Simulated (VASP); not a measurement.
TaO3, 4 atoms in the cell. The cell holds a slab with vacuum, 4 atoms: a = 3.028 Å, b = 3.028 Å, c = 19.253 Å, α = 90.00°, β = 90.00°, γ = 120.00°. 

* Program: VASP 6.6.1
* Task: single point
* Functional: PBE
* Dispersion: D3(BJ)
* Potentials or basis: VASP PAW PBE potentials, release 64 (Ta_pv, O)
* Cutoff: 520 eV
* k mesh: 9 × 9 × 1
* Occupations: gaussian, width 0.1 eV
* Spin: collinear spin
* Starting moments: [0.0, 0.0, 0.0, 2.0] μB
* Dipole correction: yes
* Further INCAR settings: ALGO = Normal; EDIFF = 1e-06; NBANDS = 26; NELMDL = -8

Potentials or basis: VASP PAW PBE potentials, release 64 (Ta_pv, O).

The run is started by

```sh
$ cat potpaw_PBE.64/Ta_pv/POTCAR potpaw_PBE.64/O/POTCAR > POTCAR
$ mpirun -np 1 vasp_std > vasp.out
```

Hardware: 1 thread of Oxide Virtual Turin-like Processor, with other jobs on the host.

Task: How long does it take, and how much memory?

Result: Wall time 11 min on 1 thread of Oxide Virtual Turin-like Processor (shared host), peak memory 0.4 GiB. Counts: scf iterations 36, k points 25.
